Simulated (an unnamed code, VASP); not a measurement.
# Two plane-wave programs on C

INCAR

```
SYSTEM = C
  PREC = Accurate
  ENCUT = 600
  EDIFF = 1E-7
  ISMEAR = -1
  SIGMA = 0.05
  LREAL = .False.
  LASPH = .True.
  NELM = 80
  ALGO = Normal
  ISIF = 3
  LWAVE = .False.
  LCHARG = .False.
  GGA = PS
  IVDW = 13
  IBRION = 2
  NSW = 60
  EDIFFG = -0.01
```

Contents of KPOINTS:

```
regular mesh
0
Gamma
  13 13 13
  0 0 0
```

Contents of POSCAR:

```
C
1.0
    0.0000000000      1.7833700000      1.7833700000
    1.7833700000      0.0000000000      1.7833700000
    1.7833700000      1.7833700000      0.0000000000
C
2
Direct
    0.7500000000      0.7500000000      0.7500000000
    0.5000000000      0.5000000000      0.5000000000
```

File input.yaml:

```yaml
crystal:
  lattice:
    - [0.0, 1.78337, 1.78337]
    - [1.78337, 0.0, 1.78337]
    - [1.78337, 1.78337, 0.0]
  atoms:
    - { symbol: C, position: [0.75, 0.75, 0.75] }
    - { symbol: C, position: [0.5, 0.5, 0.5] }
hamiltonian:
  xc: pbesol
  pseudopotentials: { kind: paw }
  dispersion: d4
kpoints:
  mp_grid: { grid: [13, 13, 13] }
scf:
  occupations: { method: fermi_dirac, width: 0.05 }
output:
  forces: true
  stress: true
  eigenvalues: true
relax:
  f_tol: 0.01
  max_steps: 40
  cell: { stress_tol: 0.05 }
```

Alike in both runs: task relaxation of cell and atoms; functional PBEsol; dispersion D4; k mesh 13 × 13 × 13; occupations fermi-dirac, width 0.05 eV; no spin polarisation.

|  | VASP | unnamed code |
| --- | --- | --- |
| version | VASP 6.6.1 | unnamed code |
| potentials or method | VASP PAW PBE potentials, release 64 (C) | unnamed-code PAW |
| plane-wave cutoff (eV) | 600 | 420 |
| valence electrons in the cell | 8 | 8 |

VASP gave:

```
gap on the k mesh at the Fermi level, each at its own relaxed structure (eV)  : 4.05
relaxed volume (Å³/atom)                                                      : 5.58
relaxed length of the cell vector where the two differ most in proportion (Å) : 2.508
```

Q: Estimate the unnamed code's values.

A: gap on the k mesh at the Fermi level, each at its own relaxed structure (eV): 4.06; relaxed volume (Å³/atom): 5.57; relaxed length of the cell vector where the two differ most in proportion (Å): 2.507.

VASP's potentials were made for PBE, not for PBEsol.

Noted on the unnamed code's run: Pulay correction over one GPa; odd divisions of the mesh miss points on the zone boundary, where band edges often lie, so the gap on the mesh can be too wide; the plane-wave basis is chosen anew once the cell has moved, so the energies of steps on either side of that aren't comparable.

How long it took:

|  | VASP | unnamed code |
| --- | --- | --- |
| wall time | not given | 8.6 s |
| run on | 1 core | 2 threads |
| processor | Intel Xeon Platinum 8559C (Emerald Rapids) | Arm Neoverse V1 |
| launch command | `mpirun -np 1 vasp_std > vasp.out` | `dft run input.yaml --threads 2 --pin off --max-ram 5632MiB --backend cpu --events-out ev --progress --plain --runs-dir out` |

Each time is that of a single run on a shared host, so it is rough. The unnamed code's time covers its whole relaxation, of 7 steps. The unnamed code was a development build.
